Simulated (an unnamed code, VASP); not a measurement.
## Ag: VASP beside the unnamed code

INCAR

```
PREC = Accurate
ENCUT = 520
EDIFF = 1E-6
ISMEAR = 0
SIGMA = 0.15
LREAL = F
LASPH = T
NELM = 80
ALGO = Fast
ISIF = 2
LWAVE = F
LCHARG = F
GGA = PS
NBANDS = 30
```

KPOINTS

```
Automatic mesh
0
Gamma
  18 18 6
```

File POSCAR:

```
Ag
1.0
    2.8278888758      0.0000000000      0.0000000000
   -1.4139444379      2.4490236055      0.0000000000
    0.0000000000      0.0000000000      9.3380588842
Ag
4
Direct
    0.3333333333      0.6666666667      0.2500000000
    0.6666666667      0.3333333333      0.7500000000
    0.0000000000      0.0000000000      0.0000000000
    0.0000000000      0.0000000000      0.5000000000
```

Input for the unnamed code:

```yaml
crystal:
  lattice:
    - [2.8278888758, 0.0, 0.0]
    - [-1.4139444379, 2.4490236055, 0.0]
    - [0.0, 0.0, 9.3380588842]
  atoms:
    - { symbol: Ag, position: [0.3333333333, 0.6666666667, 0.25] }
    - { symbol: Ag, position: [0.6666666667, 0.3333333333, 0.75] }
    - { symbol: Ag, position: [0.0, 0.0, 0.0] }
    - { symbol: Ag, position: [0.0, 0.0, 0.5] }
basis:
  ecutwfc: 420
kpoints:
  mp_grid: { grid: [18, 18, 6] }
hamiltonian:
  xc: pbesol
scf:
  occupations: { method: gaussian, width: 0.15 }
output:
  forces: true
  stress: true
  eigenvalues: true
```

Change from the starting cell: strain -0.015 along x and y, +0.000 along z, atoms carried along.

Alike in both runs: task single point; functional PBEsol; k mesh 18 × 18 × 6; occupations gaussian, width 0.15 eV; no spin polarisation.

|  | VASP | unnamed code |
| --- | --- | --- |
| version | VASP 6.6.1 | unnamed code |
| potentials or method | VASP PAW PBE potentials, release 64 (Ag) | scalar-relativistic, plane waves, PAW |
| plane-wave cutoff (eV) | 520 | 420 |
| valence electrons in the cell | 44 | 76 |

The unnamed code gave:

```
gap on the k mesh at the Fermi level (eV)                     : none
pressure (GPa)                                                : 4.0
traceless stress, the component that is largest in VASP (GPa) : -0.94
```

Question: Which values does VASP return?

Answer: gap on the k mesh at the Fermi level (eV): none; pressure (GPa): 3.7; traceless stress, the component that is largest in VASP (GPa): -0.93.

VASP's potentials were made for PBE, not for PBEsol. A gap of «none» marks a metal or a gap that the smearing closes. VASP's potentials hold 44 valence electrons a cell and the unnamed code's 76, so a difference there can come from the potentials and not from the codes.

Cost of the runs:

- unnamed code: 4.3 s of wall time on 2 threads of an Intel Xeon 6975P-C (Granite Rapids), started by `dft run input.yaml --threads 2 --pin off --max-ram 5120MiB --backend cpu --events-out ev --progress --plain --runs-dir out`.

Each time is that of a single run on a host shared with other jobs, which can slow it. A run may also have computed things that aren't shown. The unnamed code was a development build.
